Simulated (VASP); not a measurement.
Here is a VASP 6.6.1 calculation.

INCAR

```
PREC     = Accurate       # precision mode
ENCUT    = 520            # plane-wave cutoff, eV
EDIFF    = 1E-7           # SCF threshold, eV
ISMEAR   = 0              # smearing method
SIGMA    = 0.15           # smearing width, eV
LREAL    = F              # projectors in reciprocal space
LASPH    = T              # aspherical terms in the spheres
NELM     = 150            # most SCF steps
ALGO     = Normal         # electronic algorithm
ISIF     = 2              # what is computed and relaxed
LWAVE    = F              # write WAVECAR
LCHARG   = T              # write CHGCAR
ISPIN    = 2              # spin polarisation
MAGMOM   = 1 0 0 0 0 0 0  # initial moments
LORBIT   = 11             # projections on sites
LMAXMIX  = 4              # l up to which the mixer works
GGA      = PE             # functional
LELF     = T              # ELF
LVHAR    = T            
NBANDS   = 40             # bands
```

File KPOINTS:

```
regular mesh
0
Gamma
  3 3 3
```

POSCAR

```
ReAu2O4
1.0
    0.0000000000      3.8824588553      3.8824588553
    3.8824588553      0.0000000000      3.8824588553
    3.8824588553      3.8824588553      0.0000000000
Re Au O
1 2 4
Direct
    0.2500000000      0.2500000000      0.2500000000
    0.5000000000      0.5000000000      0.5000000000
    0.7500000000      0.7500000000      0.7500000000
    0.1205286999      0.1205286999      0.1205286999
    0.1205286999      0.1205286999      0.6384139004
    0.1205286999      0.6384139004      0.1205286999
    0.6384139004      0.1205286999      0.1205286999
```

Potentials or basis: VASP PAW PBE potentials, release 64 (Re, Au, O).

Command:

```sh
$ cat potpaw_PBE.64/Re/POTCAR potpaw_PBE.64/Au/POTCAR potpaw_PBE.64/O/POTCAR > POTCAR
$ mpirun -np 1 vasp_std > vasp.out
```

(1) Estimate the largest force.

(2) What does it give for the pressure?

(3) What does it give for the net moment?

Answers

(1) 0.850 eV/Å.

(2) 2.7 GPa.

(3) 0.00 μB per cell.

Caveat: the k points lie up to 0.47 Å⁻¹ apart.

Time and hardware: the PBE single point behind this (7 atoms in its input) took 41 s of wall time on one MPI rank of AMD EPYC 9R45 (Zen 5). The host was shared with other jobs, which can slow a run.
